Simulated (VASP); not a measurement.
**TaN: single point with PBE+D3(BJ)**

Crystal: TaN.

```
Ta N
1.0
     0.00000    2.19550    2.19550
     2.19550    0.00000    2.19550
     2.19550    2.19550    0.00000
Ta N
1 1
Direct
  0.50000 0.50000 0.50000
  0.00000 0.00000 0.00000
```

```
Program             : VASP 6.6.1
Task                : single point
Functional          : PBE
Dispersion          : D3(BJ)
Potentials or basis : VASP PAW PBE potentials, release 64 (Ta_pv, N)
Cutoff              : 600 eV
k mesh              : 10 × 10 × 10
Occupations         : gaussian, width 0.05 eV
Spin                : collinear spin
Starting moments    : [0.05, 0.0] μB
```

* Pressure: -0.8 GPa
* Band gap on the k mesh: zero (filled and empty bands overlap)
* Net moment: 0.00 μB per cell
* Valence electrons inside the program's atomic spheres: Ta 8.95; N 3.77
* Dispersion energy per atom: -0.475 eV

Levels at points of the mesh, in eV from the Fermi level:
Spin up:
| k point | band 5 | band 6 | band 7 | band 8 | band 9 | band 10 | band 11 | band 12 |
| --- | --- | --- | --- | --- | --- | --- | --- | --- |
| (0.00, 0.00, 0.00) | -3.87 | -3.87 | -3.87 | -2.17 | -2.17 | -2.17 | 0.02 | 0.02 |
| (0.50, 0.00, 0.00) | -10.45 | -7.65 | -7.65 | 1.87 | 1.87 | 1.96 | 3.80 | 7.54 |
| (0.50, 0.50, 0.00) | -6.69 | -5.55 | -4.68 | -4.68 | 2.08 | 3.52 | 3.52 | 4.54 |
Spin down:
| k point | band 6 | band 7 | band 8 | band 9 | band 10 | band 11 |
| --- | --- | --- | --- | --- | --- | --- |
| (0.00, 0.00, 0.00) | -3.87 | -3.87 | -2.17 | -2.17 | -2.17 | 0.02 |
| (0.50, 0.00, 0.00) | -7.65 | -7.65 | 1.87 | 1.87 | 1.96 | 3.80 |
| (0.50, 0.50, 0.00) | -5.55 | -4.68 | -4.68 | 2.08 | 3.52 | 3.52 |

Run time: 33 s on 1 thread of Intel Xeon 8481C, on a shared host, peak memory 0.21 GiB.

Caveat: three body term missing; spin-orbit coupling is left out, which moves the levels of the heavy elements.
